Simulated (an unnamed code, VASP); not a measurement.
Two plane-wave programs on TaN

File INCAR:

```
PREC = Accurate
ENCUT = 520
EDIFF = 1E-7
ISMEAR = 0
SIGMA = 0.15
LREAL = False
LASPH = True
NELM = 100
ALGO = Normal
ISIF = 2
LWAVE = False
LCHARG = True
GGA = PS
LELF = True
LVHAR = True
NBANDS = 24
```

The input KPOINTS:

```
Automatic mesh
0
Gamma
  12 12 12
```

POSCAR

```
TaN
1.0
   -0.0329793076     -2.0953636516     -2.1145402880
   -2.3422000021      0.0643951549     -2.2119147505
    2.1307543017      2.1760413388     -4.2767789556
Ta N
2 2
Direct
    0.7478555075      0.7505305573      0.7477234693
    0.2504714516      0.2480182578      0.2525207286
    0.0084712604     -0.0080314563      0.0015309181
    0.4932017805      0.5094826412      0.4982248840
```

Input for the unnamed code:

```yaml
crystal:
  lattice:
    - [-0.0329793076, -2.0953636516, -2.114540288]
    - [-2.3422000021, 0.0643951549, -2.2119147505]
    - [2.1307543017, 2.1760413388, -4.2767789556]
  atoms:
    - { symbol: Ta, position: [0.7478555075, 0.7505305573, 0.7477234693] }
    - { symbol: Ta, position: [0.2504714516, 0.2480182578, 0.2525207286] }
    - { symbol: "N", position: [0.0084712604, -0.0080314563, 0.0015309181] }
    - { symbol: "N", position: [0.4932017805, 0.5094826412, 0.498224884] }
basis:
  ecutwfc: 420
kpoints:
  mp_grid: { grid: [12, 12, 12] }
hamiltonian:
  xc: pbesol
scf:
  occupations: { method: gaussian, width: 0.15 }
output:
  forces: true
  stress: true
  eigenvalues: true
  write_density: true
  write_potential: true
  elf: true
  volumetric_format: npy
```

Change from the starting cell: cell sheared at random, sigma 0.03, atoms nudged by 0.01 Å.

Alike in both runs: task single point; functional PBEsol; k mesh 12 × 12 × 12; occupations gaussian, width 0.15 eV; no spin polarisation.

|  | VASP | unnamed code |
| --- | --- | --- |
| version | VASP 6.6.1 | unnamed code |
| potentials or method | VASP PAW PBE potentials, release 64 (Ta_pv, N) | scalar-relativistic, plane waves, PAW |
| plane-wave cutoff (eV) | 520 | 420 |
| valence electrons in the cell | 32 | 36 |

|  | VASP | unnamed code | unnamed code less VASP |
| --- | --- | --- | --- |
| gap on the k mesh at the Fermi level (eV) | none | none | - |
| pressure (GPa) | 5.9 | 4.9 | -1.04 |
| traceless stress, the component that is largest in VASP (GPa) | -20.79 | -20.60 | +0.190 |
| rms of the force components (eV/Å) | 0.177 | 0.176 | -0.0014 |

VASP's potentials were made for PBE, not for PBEsol. Atom by atom the forces differ by 0.001 eV/Å (rms over components). A gap of «none» marks a metal or a gap that the smearing closes. VASP's potentials hold 32 valence electrons a cell and the unnamed code's 36, so a difference there can come from the potentials and not from the codes.

Spin-orbit coupling is off throughout.

Cost of the runs:

|  | unnamed code | VASP |
| --- | --- | --- |
| wall time | 75 s | not given |
| run on | 2 threads | 1 core |
| processor | Arm Neoverse V1 | Intel Xeon Platinum 8259CL (Skylake/Cascade Lake) |
| launch command | `dft run input.yaml --threads 2 --pin off --max-ram 5120MiB --backend cpu --events-out ev --progress --plain --runs-dir out` | `mpirun -np 1 vasp_std > vasp.out` |

Each run was timed once on a host shared with other jobs, which can slow it. A run may also have computed things that aren't shown. The unnamed code was a development build.
